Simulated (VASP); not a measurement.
A run of VASP 6.6.1 is set up as follows.

INCAR

```
SYSTEM = Co
PREC     = Accurate       ! precision mode
ENCUT    = 690            ! plane-wave cutoff, eV
EDIFF    = 1E-6           ! SCF threshold, eV
ISMEAR   = -1             ! smearing method
SIGMA    = 0.05           ! smearing width, eV
LREAL    = .FALSE.        ! projectors in reciprocal space
LASPH    = .TRUE.         ! aspherical terms in the spheres
NELM     = 200            ! most SCF steps
ALGO     = Normal         ! electronic algorithm
ISIF     = 2              ! what is computed and relaxed
LWAVE    = .FALSE.        ! write WAVECAR
LCHARG   = .FALSE.        ! write CHGCAR
ISPIN    = 2              ! spin polarisation
MAGMOM   = 1.558 1.558    ! initial moments
LORBIT   = 11             ! projections on sites
LMAXMIX  = 4              ! l up to which the mixer works
NBANDS   = 28             ! bands
GGA_COMPAT= .FALSE.
```

KPOINTS

```
regular mesh
0
G
  15 15 8
  0 0 0
```

Contents of POSCAR:

```
Co
1.0
    2.4273810165      0.0000000000      0.0000000000
   -1.2136905082      2.1021736250      0.0000000000
    0.0000000000      0.0000000000      3.9230481332
Co
2
Direct
    0.3333333333      0.6666666667      0.2500000000
    0.6666666667      0.3333333333      0.7500000000
```

Potentials or basis: VASP PAW LDA potentials, release 64 (Co_sv).

Command:

```console
$ cat potpaw_LDA.64/Co_sv/POTCAR > POTCAR
$ mpirun -np 1 vasp_std > vasp.out
```

(1) Estimate the net moment.

(2) Estimate the site moments.

(3) Estimate the pressure.

## Answers

(1) 2.99 μB per cell.

(2) Co +1.52 μB.

(3) -1.3 GPa.

The LDA single point behind this (2 atoms in its input) needed 2.3 min of wall time on one MPI rank of Intel Xeon Platinum 8488C (Sapphire Rapids). The host was shared with other jobs.
